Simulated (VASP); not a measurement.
# Sb in VASP: single point with PBE

Aim: the single point of Sb with PBE.

Program: VASP 6.6.1. These are calculated values, not measurements. Logs are shortened: lines on timing, memory, paths and dates and some standing lists are left out, and cuts for length are marked.

### Step 1. The cell of the first run

The cell holds a slab with vacuum, 6 atoms: a = 7.085 Å, b = 7.085 Å, c = 21.250 Å, α = 90.00°, β = 90.00°, γ = 120.00°.

### Step 2. Single point, PBE

INCAR

```
SYSTEM = Sb
PREC = Accurate
ENCUT = 400
EDIFF = 1E-6
ISMEAR = 0
SIGMA = 0.04
LREAL = .False.
LASPH = .True.
NELM = 120
ALGO = Normal
ISIF = 2
LWAVE = .False.
LCHARG = .False.
LDIPOL = .True.
IDIPOL = 3
DIPOL = 0.5 0.5 0.621
GGA = PE
NBANDS = 24
GGA_COMPAT = .False.
NELMDL = -8
```

KPOINTS

```
Automatic mesh
0
Gamma
  6 6 1
  0 0 0
```

POSCAR

```
Sb
1.0
    7.0850829663      0.0000000000      0.0000000000
   -3.5425414831      6.1358618367      0.0000000000
    0.0000000000      0.0000000000     21.2500000000
Sb
6
Direct
    0.6666670000      0.6666670000      0.5828761875
    0.3342269067      0.9980276528      0.5829444244
    1.0026702894      0.3346797104      0.5829256337
    0.3347797997      0.3322187511      0.6589696776
    0.9999067697      0.6662338237      0.6591165172
    0.6688684136      1.0009243327      0.6590140323
```

Potentials or basis: VASP PAW PBE potentials, release 64 (Sb).

Command:

```
> cat potpaw_PBE.64/Sb/POTCAR > POTCAR
> mpirun -np 1 vasp_std > vasp.out
```

OUTCAR:

```text
SYSTEM = Sb
   PREC = Accurate
   ENCUT = 400
   EDIFF = 1E-6
   ISMEAR = 0
   LREAL = .False.
   LASPH = .True.
   NELM = 120
   ISIF = 2
   GGA = PE
   NELMDL = -8

 ion  position               nearest neighbor table
   1  0.667  0.667  0.583-   4 2.86   6 2.86   5 2.86
   2  0.334  0.998  0.583-   6 2.86   5 2.86   4 2.86
   3  0.003  0.335  0.583-   5 2.86   4 2.86   6 2.86
   4  0.335  0.332  0.659-   1 2.86   3 2.86   2 2.86
   5  1.000  0.666  0.659-   3 2.86   2 2.86   1 2.86
   6  0.669  0.001  0.659-   2 2.86   1 2.86   3 2.86

  LATTYP: Found a hexagonal cell.
 ALAT       =     7.0850829663
 C/A-ratio  =     2.9992591620

  Lattice vectors:

 A1 = (   7.0850829663,   0.0000000000,   0.0000000000)
 A2 = (  -3.5425414831,   6.1358618367,   0.0000000000)
 A3 = (   0.0000000000,   0.0000000000,  21.2500000000)

Analysis of symmetry for initial positions (statically):
=====================================================================
 Subroutine PRICEL returns:
 Original cell was already a primitive cell.

 Routine SETGRP: Setting up the symmetry group for a
 hexagonal supercell.

 Subroutine GETGRP returns: Found  1 space group operations
 (whereof  1 operations were pure point group operations)
 out of a pool of 24 trial point group operations.

The static configuration has the point symmetry C_1 .

Analysis of symmetry for dynamics (positions and initial velocities):
=====================================================================
 Subroutine PRICEL returns:
 Original cell was already a primitive cell.

 Routine SETGRP: Setting up the symmetry group for a
 hexagonal supercell.

 Subroutine GETGRP returns: Found  1 space group operations
 (whereof  1 operations were pure point group operations)
 out of a pool of 24 trial point group operations.

The dynamic configuration has the point symmetry C_1 .

 Subroutine INISYM returns: Found  1 space group operations
 (whereof  1 operations are pure point group operations),
 and found     1 'primitive' translations

----------------------------------------------------------------------------------------

                                     Primitive cell

  volume of cell :     923.8032

  direct lattice vectors                    reciprocal lattice vectors
     7.085082966  0.000000000  0.000000000     0.141141608  0.081488145  0.000000000
    -3.542541483  6.135861837  0.000000000     0.000000000  0.162976290  0.000000000
     0.000000000  0.000000000 21.250000000     0.000000000  0.000000000  0.047058824

  length of vectors
     7.085082966  7.085082966 21.250000000     0.162976290  0.162976290  0.047058824

  position of ions in fractional coordinates (direct lattice)
     0.666667000  0.666667000  0.582876187
     0.334226907  0.998027653  0.582944424
     0.002670289  0.334679710  0.582925634
     0.334779800  0.332218751  0.658969678
     0.999906770  0.666233824  0.659116517
     0.668868414  0.000924333  0.659014032

  ion indices of the primitive-cell ions
   primitive index   ion index
                 1           1
                 2           2
                 3           3
                 4           4
                 5           5
                 6           6

----------------------------------------------------------------------------------------

 KPOINTS: Automatic mesh

Automatic generation of k-mesh.
 Grid dimensions read from file:
 generate k-points for:    6    6    1

 Generating k-lattice:

  Cartesian coordinates                     Fractional coordinates (reciprocal lattice)
     0.023523601  0.013581358  0.000000000     0.166666667 -0.000000000  0.000000000
     0.000000000  0.027162715  0.000000000     0.000000000  0.166666667  0.000000000
     0.000000000  0.000000000  0.047058824     0.000000000  0.000000000  1.000000000

  Length of vectors
     0.027162715  0.027162715  0.047058824

  Shift w.r.t. Gamma in fractional coordinates (k-lattice)
     0.000000000  0.000000000  0.000000000

 Subroutine IBZKPT returns following result:
 ===========================================

 Found     20 irreducible k-points:

 Following reciprocal coordinates:
            Coordinates               Weight
  0.000000  0.000000  0.000000      1.000000
  0.166667  0.000000  0.000000      2.000000
  0.000000  0.166667  0.000000      2.000000
 -0.166667  0.166667  0.000000      2.000000
  0.333333 -0.000000  0.000000      2.000000
  0.000000  0.333333  0.000000      2.000000
[... 12 lines left out ...]
  0.500000 -0.166667  0.000000      2.000000
  0.333333  0.333333  0.000000      2.000000
   k-points           NKPTS =     20   k-points in BZ     NKDIM =     20   number of bands    NBANDS=     24
   number of dos      NEDOS =    301   number of ions     NIONS =      6
   total plane-waves  NPLWV = 322560
   dimension x,y,z NGX =    48 NGY =   48 NGZ =  140
   dimension x,y,z NGXF=    96 NGYF=   96 NGZF=  280
   ions per type =               6
   NGX,Y,Z   is equivalent  to a cutoff of  11.26, 11.26, 10.95 a.u.
   NGXF,Y,Z  is equivalent  to a cutoff of  22.53, 22.53, 21.91 a.u.
 SYSTEM =  Sb
   PREC   = accura    normal or accurate (medium, high low for compatibility)
   ISTART =      0    job   : 0-new  1-cont  2-samecut
   ICHARG =      2    charge: 1-file 2-atom 10-const
   ISPIN  =      1    spin polarized calculation?
   LNONCOLLINEAR =      F non collinear calculations
   LSORBIT =      F    spin-orbit coupling
   LASPH  =      T    aspherical Exc in radial PAW
   ENCUT  =  400.0 eV  29.40 Ry    5.42 a.u.  11.55 11.55 34.65*2*pi/ulx,y,z
   NELM   =    120;   NELMIN=  2; NELMDL= -8     # of ELM steps
   EDIFF  = 0.1E-05   stopping-criterion for ELM
   LREAL  =      F    real-space projection
   EDIFFG = 0.1E-04   stopping-criterion for IOM
   NSW    =      0    number of steps for IOM
   IBRION =     -1    ionic relax: 0-MD 1-quasi-New 2-CG
   NFREE  =      0    steps in history (QN), initial steepest desc. (CG)
   ISIF   =      2    stress and relaxation
   ISYM   =      2    0-nonsym 1-usesym 2-fastsym
   POTIM  = 0.5000    time-step for ionic-motion
   TEBEG  =    0.0;   TEEND  =   0.0 temperature during run
   PSTRESS=    0.0 pullay stress
   NELECT =      30.0000    total number of electrons
   NUPDOWN=      -1.0000    fix difference up-down
   EMIN   =  10.00;   EMAX   =-10.00  energy-range for DOS
   EFERMI =   0.00;   METHOD = LEGACY
   ISMEAR =     0;   SIGMA  =   0.04  broadening in eV -4-tet -1-fermi 0-gaus
   EFERMI_NEDOS =   21; number of points for ismear=-14 and -15
   IALGO  =     38    algorithm
   IMIX   =      4    mixing-type and parameters
     AMIX     =   0.40;   BMIX     =  1.00
     AMIX_MAG =   1.60;   BMIX_MAG =  1.00
  volume/ion in A,a.u.               =     153.97      1039.02
  Fermi-wavevector in a.u.,A,eV,Ry     =   0.522302  0.987009  3.711668  0.272800
  Thomas-Fermi vector in A             =   1.541044
   LORBIT       =      0    0 simple, 1 ext, 2 COOP (PROOUT), +10 PAW based schemes
   GGA     = PE    functional components
   LHFCALC =     F    Hartree Fock is set to
   AEXX    =    0.0000 exact exchange contribution
   IVDW    =     0    specifies the selected vdW correction
   LEPSILON=     F    determine dielectric tensor
   LRPA    =     F    only Hartree local field effects (RPA)
 non-spin polarized calculation
 Gauss-broadening in eV      SIGMA  =   0.04
  energy-cutoff  :      400.00
  volume of cell :      923.80
 maximum number of plane-waves:     16863
 NGX is ok and might be reduce to    48

 dipolmoment           0.000000      0.000000      0.000004 electrons x Angstroem

 number of electron      29.9999997 magnetization

 dipolmoment           0.000000      0.000000     -0.000013 electrons x Angstroem

 Free energy of the ion-electron system (eV)
  ---------------------------------------------------
  ext. energy  EPLUGINS =         0.00000000
  ---------------------------------------------------
  free energy    TOTEN  =       -24.29515518 eV

  energy without entropy =      -24.29515518  energy(sigma->0) =      -24.29515518

 E-fermi :  -2.4732     XC(G=0):  -2.5540

 val. band max:       -2.6517036501   @ k =   0.0000   0.0000   0.0000
 cond. band min:      -1.3391683717   @ k =   0.3333   0.3333   0.0000
 fundamental gap:      1.3125352784
 Fermi energy:        -2.4731961850

 k-point     1 :       0.0000    0.0000    0.0000
  band No.  band energies     occupation
      1     -14.0456      2.00000
      2     -11.1669      2.00000
      3     -11.1663      2.00000
      4     -11.1557      2.00000
      5     -11.1550      2.00000
      6      -8.8731      2.00000
[... 16 lines left out ...]
     23       1.0645      0.00000
     24       1.0685      0.00000

 k-point     2 :       0.1667    0.0000    0.0000
  band No.  band energies     occupation
      1     -13.9450      2.00000
      2     -11.8259      2.00000
      3     -11.6602      2.00000
      4     -10.7030      2.00000
      5     -10.5097      2.00000
      6      -8.8691      2.00000
[... 16 lines left out ...]
     23       0.8624      0.00000
     24       1.3180      0.00000

 k-point     3 :       0.0000    0.1667    0.0000
  band No.  band energies     occupation
      1     -13.9450      2.00000
      2     -11.8259      2.00000
      3     -11.6602      2.00000
      4     -10.7031      2.00000
      5     -10.5096      2.00000
      6      -8.8691      2.00000
[... 16 lines left out ...]
     23       0.8623      0.00000
     24       1.3181      0.00000
[... 406 lines left out ...]
 k-point    19 :       0.5000   -0.1667    0.0000
  band No.  band energies     occupation
      1     -13.3579      2.00000
      2     -12.8068      2.00000
      3     -12.3491      2.00000
      4     -10.1140      2.00000
      5      -9.5633      2.00000
      6      -9.0780      2.00000
[... 16 lines left out ...]
     23       0.9350      0.00000
     24       1.0206      0.00000

 k-point    20 :       0.3333    0.3333    0.0000
  band No.  band energies     occupation
      1     -12.9053      2.00000
      2     -12.8996      2.00000
      3     -12.8978      2.00000
      4      -9.5048      2.00000
      5      -9.5036      2.00000
      6      -9.5001      2.00000
[... 16 lines left out ...]
     23       1.0491      0.00000
     24       1.0515      0.00000

------------------------ aborting loop because EDIFF is reached ----------------------------------------

 vacuum level on the upper side and lower side of the slab       (xc-potential included)        -0.148        -0.147

  FORCE on cell =-STRESS in cart. coord.  units (eV):
  Direction    XX          YY          ZZ          XY          YZ          ZX
  --------------------------------------------------------------------------------------
  -------------------------------------------------------------------------------------
  Total        1.5249558      1.5241677      1.6825512      0.0000910     -0.0001364      0.0005714
  in kB        2.6447729      2.6434062      2.9180950      0.0001578     -0.0002365      0.0009910
  external PRESSURE =       2.7354247 kB  Pullay stress =       0.0000000 kB

 VOLUME and BASIS-vectors are now :
 -----------------------------------------------------------------------------
  energy-cutoff  :      400.00
  volume of cell :      923.80
      direct lattice vectors                 reciprocal lattice vectors
     7.085082966  0.000000000  0.000000000     0.141141608  0.081488145  0.000000000
    -3.542541483  6.135861837  0.000000000     0.000000000  0.162976290  0.000000000
     0.000000000  0.000000000 21.250000000     0.000000000  0.000000000  0.047058824

 POSITION                                       TOTAL-FORCE (eV/Angst)
 -----------------------------------------------------------------------------------
      2.36170      4.09058     12.38612         0.032077     -0.000471     -0.348460
     -1.16753      6.12376     12.38757        -0.016332      0.029864     -0.350507
     -1.16670      2.05355     12.38717        -0.016158     -0.029292     -0.350041
      1.19504      2.03845     14.00311        -0.004975      0.000971      0.350391
      4.72426      4.08792     14.00623         0.003375      0.004025      0.348724
      4.73571      0.00567     14.00405         0.002014     -0.005097      0.349894
 -----------------------------------------------------------------------------------
    total drift:                                0.000251     -0.000033     -0.000030

  FREE ENERGIE OF THE ION-ELECTRON SYSTEM (eV)
  ---------------------------------------------------
  free  energy   TOTEN  =       -24.2951551809 eV

  energy  without entropy=      -24.2951551809  energy(sigma->0) =      -24.29515518

 vacuum level on the upper side and lower side of the slab         2.113         2.112
```

It took 14 min on 1 thread of Oxide Virtual Turin-like, shared host; peak memory 0.69 GiB.

What came out:

* Free energy: -24.2952 eV
* Largest force: 0.352 eV/Å
* Band gap on the k mesh: 1.31 eV

Forces on the atoms (eV/Å):
```
Sb   0.032  0.000 -0.348
Sb  -0.016  0.030 -0.351
Sb  -0.016 -0.029 -0.350
Sb  -0.005  0.001  0.350
Sb   0.003  0.004  0.349
Sb   0.002 -0.005  0.350
```

Caveat: spin-orbit coupling is left out, which moves the levels of the heavy elements.
